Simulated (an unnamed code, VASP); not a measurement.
# BiPt in VASP and in the unnamed code

```
Bi Pt
1.0
     4.32218    0.00000    0.00000
    -2.16109    3.74312    0.00000
     0.00000    0.00000    5.49913
Bi Pt
2 2
Direct
  0.35223 0.68582 0.25111
  0.64652 0.29995 0.73973
  0.99747 0.98134 0.02298
  0.97610 0.99019 0.47349
```

Alike in both runs: task single point; functional LDA; k mesh 4 × 4 × 3; occupations fermi-dirac, width 0.1 eV; no spin polarisation.

|  | VASP | unnamed code |
| --- | --- | --- |
| version | VASP 6.6.1 | unnamed code |
| potentials or method | VASP PAW LDA potentials, release 64 (Bi_d, Pt), cutoff 520 eV | plane waves, PAW |
| valence electrons in the cell | 50 | 66 |

```tsv
	VASP	unnamed code	unnamed code less VASP
pressure (GPa)	3.8	3.4	-0.36
traceless stress, the component that is largest in VASP (GPa)	-4.09	-3.97	+0.126
rms of the force components (eV/Å)	1.541	1.524	-0.0173
```

LDA's correlation is that of Perdew and Zunger in VASP and of Perdew and Wang (1992) in the unnamed code. Atom by atom the forces differ by 0.018 eV/Å (rms over components). VASP's potentials hold 50 valence electrons a cell and the unnamed code's 66, so a difference there can come from the potentials and not from the codes. The unnamed code's warnings: stress scf threshold loose.

The k mesh is coarse, so the values compare programs but aren't converged. Spin-orbit coupling is off throughout.
